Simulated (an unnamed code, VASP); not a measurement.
# ZrTiTe in VASP and in the unnamed code

```
CELL_PARAMETERS angstrom
4.05753 0.00000 0.00000
0.00000 4.05753 0.00000
0.00000 0.00000 8.97691
ATOMIC_POSITIONS crystal
Zr 0.50000 0.00000 0.25044
Zr 0.00000 0.50000 0.74956
Ti 0.50000 0.00000 0.56578
Ti 0.00000 0.50000 0.43422
Te 0.00000 0.00000 0.00000
Te 0.50000 0.50000 0.00000
```

Alike in both runs: functional PBE; k mesh 10 × 10 × 4; occupations gaussian, width 0.1 eV; no spin polarisation.

The unnamed code relaxed the structure, and its values are those at the end. VASP's run is a single point on that final structure, the one shown.

|  | VASP | unnamed code |
| --- | --- | --- |
| version | VASP 6.6.1 | unnamed code |
| potentials or method | VASP PAW PBE potentials, release 64 (Zr_sv, Ti_sv, Te) | scalar-relativistic, plane waves, PAW |
| plane-wave cutoff (eV) | 550 | 420 |
| valence electrons in the cell | 60 | 80 |

```csv
,VASP,unnamed code,unnamed code less VASP
gap on the k mesh at the Fermi level (eV),none,none,-
pressure (GPa),0.0,0.0,-0.01
```

A gap of «none» marks a metal or a gap that the smearing closes. The functional is the same, so the differences come from potentials, cutoffs and numerics. VASP's potentials hold 60 valence electrons a cell and the unnamed code's 80, so a difference there can come from the potentials and not from the codes.

Spin-orbit coupling is off throughout.

Cost of the runs:

|  | VASP | unnamed code |
| --- | --- | --- |
| wall time | not given | 163 s |
| run on | 4 cores (one MPI rank each) | 1 thread |
| processor | Intel Xeon 6975P-C (Granite Rapids) | Arm Neoverse V1 |
| launch command | `mpirun -np 4 vasp_std > vasp.out` | `dft run input.yaml --threads 1 --pin off --max-ram 2560MiB --backend cpu --events-out ev --progress --plain --runs-dir out` |

Each run was timed once on a shared host, so it is rough. The unnamed code's time covers its whole relaxation, of 5 steps. The unnamed code was a development build. These times show the scale of the cost.
